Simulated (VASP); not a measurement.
# InSe: single point with PBEsol

InSe:

```
In Se
1.0
     2.02632    1.16990    8.55107
    -2.02632    1.16990    8.55107
     0.00000   -2.33979    8.55107
In Se
2 2
Direct
  0.00000 0.00000 0.00000
  0.11140 0.11140 0.11140
  0.61650 0.61650 0.61650
  0.82810 0.82810 0.82810
```

```yaml
Program: VASP 6.6.1
Task: single point
Functional: PBEsol
Potentials_or_basis: VASP PAW PBE potentials, release 64 (In_d, Se)
Cutoff: 520 eV
k_mesh: 6 × 6 × 6
Occupations: gaussian, width 0.01 eV
Spin: no spin polarisation
Dipole_correction: no
Further_INCAR_settings: ALGO = Normal; EDIFF = 1e-06; NBANDS = 27
```

| Property | Result |
| --- | --- |
| Pressure | -1.6 GPa |
| Largest force | 0.195 eV/Å |
| Band gap on the k mesh | 0.24 eV |

Forces on the atoms (eV/Å):
```
In   0.000  0.000  0.143
In   0.000  0.000 -0.162
Se   0.000  0.000  0.195
Se   0.000  0.000 -0.176
```

Stress tensor (GPa, compression positive):
```
-1.33  0.00  0.00
 0.00 -1.33  0.00
 0.00  0.00 -2.14
```

Levels at points of the mesh, in eV from the valence-band top:
```csv
k point,band 15,band 16,band 17,band 18,band 19,band 20,band 21,band 22,band 23,band 24
"(0.00, 0.00, 0.00)",-1.46,-1.26,-1.26,-1.17,-1.17,1.53,1.92,4.31,4.31,5.04
"(0.50, 0.00, 0.00)",-3.33,-2.29,-2.25,-2.15,-1.60,1.15,1.83,3.54,3.87,4.70
"(0.50, 0.50, 0.00)",-3.11,-2.55,-2.39,-1.97,-1.44,1.07,1.89,3.22,3.54,4.32
"(0.50, 0.50, 0.50)",-1.32,-1.32,-1.10,-1.10,0.00,0.24,2.00,4.23,4.23,5.49
```

Run time: 19 min on 1 thread of Intel(R) Xeon(R) Platinum 8259CL CPU @ 2.50GHz (Skylake/Cascade Lake), on a shared host, peak memory 0.68 GiB.

Caveat: the PAW data sets were made with another functional, which shifts forces and pressure a little; spin-orbit coupling is left out, which moves the levels of the heavy elements. A k mesh can miss the band edges.
